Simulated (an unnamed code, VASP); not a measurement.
**MgSe in VASP and in the unnamed code**

```
Mg Se
1.0
     4.22147    0.00000    0.00000
    -2.11073    3.65590    0.00000
     0.00000    0.00000    6.74855
Mg Se
2 2
Direct
  0.66667 0.33333 0.49831
  0.33333 0.66667 0.99831
  0.66667 0.33333 0.87669
  0.33333 0.66667 0.37669
```

Change from the starting cell: zz strain of -1 %.

Alike in both runs: task single point; functional PBE; k mesh 7 × 7 × 4; occupations fermi-dirac, width 0.01 eV; no spin polarisation.

|  | VASP | unnamed code |
| --- | --- | --- |
| version | VASP 6.6.1 | unnamed code |
| potentials or method | VASP PAW PBE potentials, release 64 (Mg, Se), cutoff 600 eV | all-electron LAPW, scalar-relativistic |

VASP gave:

| Item | Value |
| --- | --- |
| gap on the k mesh at the Fermi level (eV) | 2.69 |
| pressure (GPa) | 1.6 |
| traceless stress, the component that is largest in VASP (GPa) | 0.58 |
| rms of the force components (eV/Å) | 0.050 |

Task: What did the unnamed code give for the same quantities?

Result: gap on the k mesh at the Fermi level (eV): 2.69; pressure (GPa): 1.6; traceless stress, the component that is largest in VASP (GPa): 0.57; rms of the force components (eV/Å): 0.051.

Atom by atom the forces differ by 0.000 eV/Å (rms over components). The unnamed code ran all-electron here, and VASP with PAW potentials.

How long it took:

|  | VASP | unnamed code |
| --- | --- | --- |
| wall time | not given | 60 s |
| run on | 1 core | 1 thread |
| processor | Intel Xeon 8259CL | Arm Neoverse V1 |
| launch command | `mpirun -np 1 vasp_std > vasp.out` | `dft run input.yaml --threads 1 --pin off --max-ram 6144MiB --backend cpu --events-out ev --progress --plain --runs-dir out` |

Each run was timed once on a shared host, so it is rough. A time includes anything else that the run computed. The unnamed code was a development build.
